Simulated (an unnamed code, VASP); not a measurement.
**BaCu3 in VASP and in the unnamed code**

```xyz
4
Lattice="4.3090 0.0000 0.0000 0.0000 4.3090 0.0000 0.0000 0.0000 4.3090" Properties=species:S:1:pos:R:3 pbc="T T T"
Ba    0.0000    0.0000    0.0000
Cu    0.0000    2.1545    2.1545
Cu    2.1545    2.2745    0.0000
Cu    2.1545    0.0000    2.1545
```

Alike in both runs: task single point; functional PBEsol; k mesh 8 × 8 × 8; occupations gaussian, width 0.05 eV; no spin polarisation.

|  | VASP | unnamed code |
| --- | --- | --- |
| version | VASP 6.6.1 | unnamed code |
| potentials or method | VASP PAW PBE potentials, release 64 (Ba_sv, Cu), cutoff 520 eV | scalar-relativistic, plane waves, PAW |
| valence electrons in the cell | 43 | 67 |

|  | VASP | unnamed code | unnamed code less VASP |
| --- | --- | --- | --- |
| gap on the k mesh at the Fermi level (eV) | none | none | - |
| pressure (GPa) | 1.4 | 0.2 | -1.20 |
| traceless stress, the component that is largest in VASP (GPa) | 0.12 | 0.10 | -0.013 |
| rms of the force components (eV/Å) | 0.153 | 0.138 | -0.0145 |

VASP's potentials were made for PBE, not for PBEsol. Atom by atom the forces differ by 0.015 eV/Å (rms over components). A gap of «none» marks a metal or a gap that the smearing closes. VASP's potentials hold 43 valence electrons a cell and the unnamed code's 67, so a difference there can come from the potentials and not from the codes.

Spin-orbit coupling is off throughout.
